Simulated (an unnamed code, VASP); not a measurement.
**Two plane-wave programs on Al**

File INCAR:

```
PREC = Accurate ; ENCUT = 600
EDIFF = 1E-6 ; ISMEAR = -1
SIGMA = 0.05 ; LREAL = False
LASPH = True ; NELM = 100
ALGO = Normal ; ISIF = 3
LWAVE = False ; LCHARG = False
GGA = PE ; IBRION = 2
NSW = 60 ; EDIFFG = -0.01
```

The input KPOINTS:

```
regular mesh
0
Gamma
  11 12 12
```

File POSCAR:

```
Al
1.0
   -1.5759003900      1.6569236100      1.6579838500
    1.4794763400     -1.5976414500      1.5022776300
    1.6144548200      1.6361958800     -1.5987016800
Al
1
Direct
    0.0000000000      0.0000000000      0.0000000000
```

The input input.yaml:

```yaml
crystal:
  lattice:
    - [-1.57590039, 1.65692361, 1.65798385]
    - [1.47947634, -1.59764145, 1.50227763]
    - [1.61445482, 1.63619588, -1.59870168]
  atoms:
    - { symbol: Al, position: [0.0, 0.0, 0.0] }
hamiltonian:
  xc: pbe
  pseudopotentials: { kind: paw }
kpoints:
  mp_grid: { grid: [11, 12, 12] }
scf:
  occupations: { method: fermi_dirac, width: 0.05 }
output:
  forces: true
  stress: true
  eigenvalues: true
relax:
  f_tol: 0.01
  max_steps: 40
  cell: { stress_tol: 0.05 }
```

Alike in both runs: task relaxation of cell and atoms; functional PBE; k mesh 11 × 12 × 12; occupations fermi-dirac, width 0.05 eV; no spin polarisation.

|  | VASP | unnamed code |
| --- | --- | --- |
| version | VASP 6.6.1 | unnamed code |
| potentials or method | VASP PAW PBE potentials, release 64 (Al) | unnamed-code PAW |
| plane-wave cutoff (eV) | 600 | 420 |
| valence electrons in the cell | 3 | 3 |

|  | VASP | unnamed code | unnamed code less VASP |
| --- | --- | --- | --- |
| gap on the k mesh at the Fermi level, each at its own relaxed structure (eV) | none | none | - |
| relaxed volume (Å³/atom) | 16.48 | 16.50 | +0.011 |
| relaxed length of the cell vector where the two differ most in proportion (Å) | 2.815 | 2.816 | +0.0013 |

A gap of «none» marks a metal or a gap that the smearing closes.

Noted on the unnamed code's run: the plane-wave basis is chosen anew once the cell has moved, so the energies of steps on either side of that aren't comparable.

Run times:

|  | VASP | unnamed code |
| --- | --- | --- |
| wall time | not given | 42 s |
| run on | 1 core | 2 threads |
| processor | Intel Xeon 6975P-C (Granite Rapids) | Arm Neoverse V2 |
| launch command | `mpirun -np 1 vasp_std > vasp.out` | `dft run input.yaml --threads 2 --pin off --max-ram 5632MiB --backend cpu --events-out ev --progress --plain --runs-dir out` |

Each run was timed once on a host shared with other jobs, which can slow it. The unnamed code's time covers its whole relaxation, of 18 steps. The unnamed code was a development build. These times show the scale of the cost.
